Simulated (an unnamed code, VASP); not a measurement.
**Two plane-wave programs on Mg2TiCr3S8**

```
CELL_PARAMETERS angstrom
3.64245 2.10297 5.88396
-3.64245 2.10297 5.88396
0.00000 -4.20594 5.88396
ATOMIC_POSITIONS crystal
Mg 0.87564 0.87564 0.87564
Mg 0.12436 0.12436 0.12436
Ti 0.50000 0.50000 0.50000
Cr 0.50000 0.50000 0.00000
Cr 0.00000 0.50000 0.50000
Cr 0.50000 0.00000 0.50000
S 0.73674 0.73674 0.73674
S 0.25935 0.25935 0.71330
S 0.25935 0.71330 0.25935
S 0.71330 0.25935 0.25935
S 0.74065 0.28670 0.74065
S 0.28670 0.74065 0.74065
S 0.26326 0.26326 0.26326
S 0.74065 0.74065 0.28670
```

Alike in both runs: functional PBE; k mesh 6 × 6 × 6; occupations fermi-dirac, width 0.05 eV; collinear spin.

The unnamed code relaxed the structure, and its values are those at the end. VASP's run is a single point on that final structure, the one shown.

|  | VASP | unnamed code |
| --- | --- | --- |
| version | VASP 6.6.1 | unnamed code |
| potentials or method | VASP PAW PBE potentials, release 64 (Mg, Ti_sv, Cr_pv, S) | plane-wave PAW, scalar-relativistic |
| plane-wave cutoff (eV) | 520 | 420 |
| valence electrons in the cell | 100 | 122 |

The unnamed code gave:

| Item | Value |
| --- | --- |
| pressure (GPa) | -0.2 |
| rms of the force components (eV/Å) | 0.003 |
| net moment per atom (μB) | 0.71 |
| size of the moment on the site where the two differ most (μB) | 2.76 |

Question: Estimate VASP's values.

Answer: Pressure (GPa): -0.3; rms of the force components (eV/Å): 0.006; net moment per atom (μB): 0.71; size of the moment on the site where the two differ most (μB): 2.96.

Site moments also hang on the region over which each program counts them. With one functional, cell and mesh, what is left measures potentials, basis and numerics. VASP's potentials hold 100 valence electrons a cell and the unnamed code's 122, so a difference there can come from the potentials and not from the codes. The unnamed code's warnings: stress scf threshold loose.

Run times:

|  | unnamed code | VASP |
| --- | --- | --- |
| wall time | 106 s | not given |
| run on | 1 thread | 4 cores (one MPI rank each) |
| processor | AMD EPYC 9R45 (Zen 5) | AMD EPYC 9R45 (Zen 5) |
| launch command | `dft run input.yaml --threads 1 --pin off --max-ram 3072MiB --backend cpu --events-out ev --progress --plain --runs-dir out` | `mpirun -np 4 vasp_std > vasp.out` |

Each run was timed once on a host shared with other jobs, which can slow it. The unnamed code's time covers its whole relaxation, of 2 steps. The unnamed code was a development build. These times show the scale of the cost.
